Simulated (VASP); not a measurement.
# SnO (P2_1/m) in VASP: further runs, part 2 of 2

VASP 6.6.1. The steps go on from the part before.

### Step 3. Single point, PBE (atoms displaced along a vibrational mode, the cell strained)

Contents of INCAR:

```
SYSTEM = SnO
ALGO = Normal
EDIFF = 1E-6
ENCUT = 520
GGA = PE
ISIF = 2
ISMEAR = 0
LASPH = .TRUE.
LCHARG = .FALSE.
LREAL = .FALSE.
LWAVE = .FALSE.
NBANDS = 28
NELM = 60
PREC = Accurate
SIGMA = 0.05
```

Contents of KPOINTS:

```
k-points
0
G
  10 10 8
  0 0 0
```

Contents of POSCAR:

```
SnO
1.0
    3.7898147883      0.0000000000      0.0000000000
    0.0000000000      3.7898147883      0.0000000000
    0.0000000000      0.0000000000      5.0719346970
Sn O
2 2
Direct
   -0.0646469587      0.5000000000      0.2284856918
    0.5646469587      0.0000000000      0.7715143082
    0.0069648620      0.0000000000      0.0000000000
    0.4930351380      0.5000000000      0.0000000000
```

Potentials or basis: VASP PAW PBE potentials, release 64 (Sn_d, O).

Started as:

```
cat potpaw_PBE.64/Sn_d/POTCAR potpaw_PBE.64/O/POTCAR > POTCAR
mpirun -np 1 vasp_std > vasp.out
```

OUTCAR:

```text
SYSTEM = SnO
   EDIFF = 1E-6
   ENCUT = 520
   GGA = PE
   ISIF = 2
   ISMEAR = 0
   LASPH = .TRUE.
   LREAL = .FALSE.
   NELM = 60
   PREC = Accurate

 ion  position               nearest neighbor table
   1  0.935  0.500  0.228-   4 2.04   3 2.24   3 2.24   4 2.41   2 3.31   2 3.31   2 3.63   2 3.63

   2  0.565  0.000  0.772-   3 2.04   4 2.24   4 2.24   3 2.41   1 3.31   1 3.31   1 3.63   1 3.63

   3  0.007  0.000  0.000-   2 2.04   1 2.24   1 2.24   2 2.41
   4  0.493  0.500  0.000-   1 2.04   2 2.24   2 2.24   1 2.41

  LATTYP: Found a simple tetragonal cell.
 ALAT       =     3.7898147883
 C/A-ratio  =     1.3383067459

  Lattice vectors:

 A1 = (   3.7898147883,   0.0000000000,   0.0000000000)
 A2 = (   0.0000000000,   3.7898147883,   0.0000000000)
 A3 = (   0.0000000000,   0.0000000000,   5.0719346970)

Analysis of symmetry for initial positions (statically):
=====================================================================
 Subroutine PRICEL returns:
 Original cell was already a primitive cell.

 Routine SETGRP: Setting up the symmetry group for a
 simple tetragonal supercell.

 Subroutine GETGRP returns: Found  4 space group operations
 (whereof  2 operations were pure point group operations)
 out of a pool of 16 trial point group operations.

The static configuration has the point symmetry C_1h.
 The point group associated with its full space group is C_2h.

Analysis of symmetry for dynamics (positions and initial velocities):
=====================================================================
 Subroutine PRICEL returns:
 Original cell was already a primitive cell.

 Routine SETGRP: Setting up the symmetry group for a
 simple tetragonal supercell.

 Subroutine GETGRP returns: Found  4 space group operations
[... 117 lines left out ...]
   TEBEG  =    0.0;   TEEND  =   0.0 temperature during run
   PSTRESS=    0.0 pullay stress
   NELECT =      40.0000    total number of electrons
   NUPDOWN=      -1.0000    fix difference up-down
   EMIN   =  10.00;   EMAX   =-10.00  energy-range for DOS
   EFERMI =   0.00;   METHOD = LEGACY
   ISMEAR =     0;   SIGMA  =   0.05  broadening in eV -4-tet -1-fermi 0-gaus
   EFERMI_NEDOS =   21; number of points for ismear=-14 and -15
   IALGO  =     38    algorithm
   IMIX   =      4    mixing-type and parameters
     AMIX     =   0.40;   BMIX     =  1.00
     AMIX_MAG =   1.60;   BMIX_MAG =  1.00
  volume/ion in A,a.u.               =      18.21       122.90
  Fermi-wavevector in a.u.,A,eV,Ry     =   1.340577  2.533322 24.451649  1.797145
  Thomas-Fermi vector in A             =   2.468878
   LORBIT       =      0    0 simple, 1 ext, 2 COOP (PROOUT), +10 PAW based schemes
   GGA     = PE    functional components
   LHFCALC =     F    Hartree Fock is set to
   AEXX    =    0.0000 exact exchange contribution
   IVDW    =     0    specifies the selected vdW correction
   LEPSILON=     F    determine dielectric tensor
   LRPA    =     F    only Hartree local field effects (RPA)
 non-spin polarized calculation
 Gauss-broadening in eV      SIGMA  =   0.05
  energy-cutoff  :      520.00
  volume of cell :       72.85
 maximum number of plane-waves:      1980
   NGX = 15   NGY = 15   NGZ = 19

 number of electron      40.0000006 magnetization

 Free energy of the ion-electron system (eV)
  ---------------------------------------------------
  ext. energy  EPLUGINS =         0.00000000
  ---------------------------------------------------
  free energy    TOTEN  =       -22.29750642 eV

  energy without entropy =      -22.29750642  energy(sigma->0) =      -22.29750642

 E-fermi :   6.9478     XC(G=0):  -9.9974

 val. band max:        6.7531268462   @ k =   0.0000   0.0000   0.0000
 cond. band min:       7.1617797814   @ k =   0.5000   0.5000   0.0000
 fundamental gap:      0.4086529352
 Fermi energy:         6.9478027948

 k-point     1 :       0.0000    0.0000    0.0000
  band No.  band energies     occupation
      1     -15.3674      2.00000
      2     -14.9579      2.00000
      3     -14.8484      2.00000
      4     -14.8484      2.00000
      5     -14.7848      2.00000
      6     -14.7818      2.00000
[... 733 lines left out ...]
     27      14.2266      0.00000
     28      15.4638      0.00000

 [... further k-points ...]
[... 5 lines left out ...]
  --------------------------------------------------------------------------------------
  -------------------------------------------------------------------------------------
  Total        4.4385196      2.5392774      2.8631563      0.0000000      0.0000000      3.3940191
  in kB       97.6200657     55.8484485     62.9717857      0.0000000      0.0000000     74.6474954
  external PRESSURE =      72.1467666 kB  Pullay stress =       0.0000000 kB

 VOLUME and BASIS-vectors are now :
 -----------------------------------------------------------------------------
  energy-cutoff  :      520.00
  volume of cell :       72.85
      direct lattice vectors                 reciprocal lattice vectors
     3.789814788  0.000000000  0.000000000     0.263865137  0.000000000  0.000000000
     0.000000000  3.789814788  0.000000000     0.000000000  0.263865137  0.000000000
     0.000000000  0.000000000  5.071934697     0.000000000  0.000000000  0.197163422

 POSITION                                       TOTAL-FORCE (eV/Angst)
 -----------------------------------------------------------------------------------
      3.54481      1.89491      1.15886         1.681576      0.000000      1.226747
      2.13991      0.00000      3.91307        -1.681576      0.000000     -1.226747
      0.02640      0.00000      0.00000         0.500844      0.000000      0.580610
      1.86851      1.89491      0.00000        -0.500844      0.000000     -0.580610
 -----------------------------------------------------------------------------------
    total drift:                               -0.000000     -0.000000     -0.000000

  FREE ENERGIE OF THE ION-ELECTRON SYSTEM (eV)
  ---------------------------------------------------
  free  energy   TOTEN  =       -22.2975064173 eV

  energy  without entropy=      -22.2975064173  energy(sigma->0) =      -22.29750642
```

OSZICAR:

```text
N       E                     dE             d eps       ncg     rms          rms(c)
DAV:   1     0.420556566360E+03    0.42056E+03   -0.19909E+04 14584   0.215E+03
DAV:   2     0.383604852940E+02   -0.38220E+03   -0.36720E+03 14604   0.539E+02
DAV:   3    -0.231038391181E+02   -0.61464E+02   -0.60243E+02 16196   0.181E+02
DAV:   4    -0.260719549917E+02   -0.29681E+01   -0.29540E+01 16092   0.428E+01
DAV:   5    -0.261422096440E+02   -0.70255E-01   -0.70245E-01 15524   0.711E+00    0.119E+01
DAV:   6    -0.223140983619E+02    0.38281E+01   -0.17064E+01 21324   0.459E+01    0.499E+00
DAV:   7    -0.223180912730E+02   -0.39929E-02   -0.19742E+00 16484   0.871E+00    0.255E+00
DAV:   8    -0.223055262756E+02    0.12565E-01   -0.31343E-01 19700   0.413E+00    0.831E-01
DAV:   9    -0.222962279757E+02    0.92983E-02   -0.54007E-02 21524   0.258E+00    0.238E-01
DAV:  10    -0.222976823072E+02   -0.14543E-02   -0.76292E-03 18468   0.770E-01    0.125E-01
DAV:  11    -0.222974722714E+02    0.21004E-03   -0.16068E-03 21348   0.404E-01    0.275E-02
DAV:  12    -0.222975196292E+02   -0.47358E-04   -0.29028E-04 14812   0.952E-02    0.395E-02
DAV:  13    -0.222975064904E+02    0.13139E-04   -0.54076E-05 19084   0.800E-02    0.561E-03
DAV:  14    -0.222975064173E+02    0.73062E-07   -0.66162E-06 14828   0.152E-02
   1 F= -.22297506E+02 E0= -.22297506E+02  d E =-.185590E-10
```

It took 5.6 min on 1 thread of Intel Xeon Platinum 8259CL at 2.50GHz (Skylake/Cascade Lake), shared host; peak memory 0.48 GiB.

What came out:

| Quantity | Value |
| --- | --- |
| Free energy | -22.2975 eV |
| Pressure | 7.2 GPa |
| Largest force | 2.081 eV/Å |
| Band gap on the k mesh | 0.41 eV (least direct gap 1.89 eV) |

Forces on the atoms (eV/Å):
```
Sn   1.682  0.000  1.227
Sn  -1.682  0.000 -1.227
O    0.501  0.000  0.581
O   -0.501  0.000 -0.581
```

Caveat: the cell differs from its parent crystal (atoms displaced along a vibrational mode, the cell strained); the cell stands under pressure; semilocal functionals underestimate gaps, and a narrow one can read as zero; spin-orbit coupling is left out, which moves the levels of the heavy elements; forces of over 1 eV/Å act on the atoms, so gaps and moduli don't describe the material at rest. A k mesh can miss the band edges.

### Step 4. Single point, PBE (atoms displaced along a vibrational mode, the cell strained)

Contents of INCAR:

```
SYSTEM = SnO
PREC = Accurate
ENCUT = 520
EDIFF = 1E-7
ISMEAR = 0
SIGMA = 0.05
LREAL = .False.
LASPH = .True.
NELM = 80
ALGO = Normal
ISIF = 2
LWAVE = .False.
LCHARG = .False.
GGA = PE
NBANDS = 28
```

Contents of KPOINTS:

```
regular mesh
0
Gamma
  10 10 8
  0 0 0
```

Contents of POSCAR:

```
SnO
1.0
    3.7898147883      0.0000000000      0.0000000000
    0.0000000000      3.7898147883      0.0000000000
    0.0000000000      0.0000000000      5.0719346970
Sn O
2 2
Direct
   -0.0323234793      0.5000000000      0.2284856918
    0.5323234793      0.0000000000      0.7715143082
    0.0034824310      0.0000000000      0.0000000000
    0.4965175690      0.5000000000      0.0000000000
```

Started as:

```
cat potpaw_PBE.64/Sn_d/POTCAR potpaw_PBE.64/O/POTCAR > POTCAR
mpirun -np 1 vasp_std > vasp.out
```

It took 7.3 min on 1 thread of Intel Xeon Platinum 8259CL at 2.50GHz (Skylake/Cascade Lake), shared host; peak memory 0.48 GiB.

Results (log left out):

| Item | Value |
| --- | --- |
| Free energy | -22.5850 eV |
| Pressure | 5.0 GPa |
| Largest force | 1.052 eV/Å |
| Band gap on the k mesh | 0.34 eV (least direct gap 1.94 eV) |

Forces in eV/Å, atoms in the order of the input:
```
Sn   0.769  0.000  0.718
Sn  -0.769  0.000 -0.718
O    0.165  0.000  0.139
O   -0.165  0.000 -0.139
```

Stress tensor (GPa, compression positive):
```
6.19 0.00 3.37
0.00 5.14 0.00
3.37 0.00 3.62
```

Levels at points of the mesh, in eV from the valence-band top:
```tsv
k point	band 16	band 17	band 18	band 19	band 20	band 21	band 22	band 23	band 24	band 25
(0.00, 0.00, 0.00)	-6.17	-3.55	-3.16	-3.16	0.00	1.94	3.83	4.91	5.03	5.44
(0.50, 0.00, 0.00)	-5.04	-4.95	-4.75	-2.91	-2.34	2.83	3.04	5.77	5.79	5.88
(0.00, 0.50, 0.00)	-5.13	-4.83	-4.83	-2.63	-2.63	2.90	2.90	5.67	5.67	6.20
(0.50, 0.50, 0.00)	-5.26	-2.51	-2.51	-1.92	-1.92	0.34	0.34	4.35	4.35	6.73
(0.00, 0.00, 0.50)	-3.59	-3.41	-3.18	-3.17	-2.34	1.70	3.23	3.43	3.88	7.11
(0.50, 0.00, 0.50)	-5.37	-4.92	-4.74	-1.94	-1.61	2.32	2.33	5.24	6.04	6.32
(0.00, 0.50, 0.50)	-5.46	-4.82	-4.82	-1.78	-1.78	2.32	2.32	5.63	5.63	6.53
(0.50, 0.50, 0.50)	-5.59	-2.52	-2.52	-2.49	-2.49	2.43	2.43	3.63	3.63	5.58
```

Caveat: the cell differs from its parent crystal (atoms displaced along a vibrational mode, the cell strained); the cell stands under pressure; semilocal functionals underestimate gaps, and a narrow one can read as zero; spin-orbit coupling is left out, which moves the levels of the heavy elements; forces of over 1 eV/Å act on the atoms, so gaps and moduli don't describe the material at rest. A k mesh can miss the band edges.

### Step 5. Summary

| cell | gap on the mesh (eV) | pressure (GPa) | largest force (eV/Å) |
| --- | --- | --- | --- |
| a = 4.022, b = 4.022, c = 5.072 Å, 4 atoms, atomic positions A | 0.87 | -5.1 | 0.69 |
| a = 3.790, b = 3.790, c = 5.072 Å, 4 atoms, atomic positions B | 0.41 | 7.2 | 2.08 |
| a = 3.790, b = 3.790, c = 5.072 Å, 4 atoms, atomic positions A | 0.34 | 5.0 | 1.05 |

Alike in all rows: task single point; level PBE; potentials or basis VASP PAW PBE potentials, release 64 (Sn_d, O); no spin polarisation; k mesh 10 × 10 × 8; cutoff (eV) 520; smearing gaussian 0.05 eV.

Caveats: spin-orbit coupling is left out, which moves the levels of the heavy elements; the cell stands under pressure (at least some runs); semilocal functionals underestimate gaps, and a narrow one can read as zero (at least some runs); forces of over 1 eV/Å act on the atoms, so gaps and moduli don't describe the material at rest (at least some runs); the cell stands under tension (at least some runs).

Absolute energies hang on the potentials; compare differences alone.
